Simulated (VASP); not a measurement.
Set up this calculation in VASP 6.6.1, as the native input.

| Item | Value |
| --- | --- |
| Task | single point |
| Functional | PBE |
| Potentials or basis | VASP PAW PBE potentials, release 64 (Bi_d) |
| Cutoff | 520 eV |
| k mesh | 11 × 11 × 11 |
| Occupations | fermi-dirac, width 0.05 eV |
| Spin | no spin polarisation |
| Dipole correction | no |
| Further INCAR settings | ALGO = Normal; EDIFF = 1e-06; NBANDS = 22 |

The structure of Bi lies in POSCAR:

```
Bi
1.0
    1.7155620744     -0.9904802255      5.4974226196
    0.0000000000      1.9809604510      5.4974226196
   -1.7155620744     -0.9904802255      5.4974226196
Bi
2
Direct
    0.2499996151      0.2499996151      0.2499996151
   -0.2499996151     -0.2499996151     -0.2499996151
```

One way to write it, as run:

INCAR

```
SYSTEM = Bi
PREC = Accurate
ENCUT = 520
EDIFF = 1E-6
ISMEAR = -1
SIGMA = 0.05
LREAL = .FALSE.
LASPH = .TRUE.
NELM = 80
ALGO = Normal
ISIF = 2
LWAVE = .FALSE.
LCHARG = .FALSE.
GGA = PE
NBANDS = 22
```

KPOINTS

```
regular mesh
0
G
  11 11 11
  0 0 0
```

Potentials or basis: VASP PAW PBE potentials, release 64 (Bi_d).

Command:

```bash
$ cat potpaw_PBE.64/Bi_d/POTCAR > POTCAR
$ mpirun -np 1 vasp_std > vasp.out
```

Results of the run:

- Pressure: 8.5 GPa
- Band gap on the k mesh: zero (bands 15 and 16 overlap by 6.81 eV)

Caveat: the cell stands under pressure; spin-orbit coupling is left out, which moves the levels of the heavy elements.

Wall time 8.3 min on 1 thread of AMD EPYC 7R13, with other jobs on the host, peak memory 0.4 GiB.
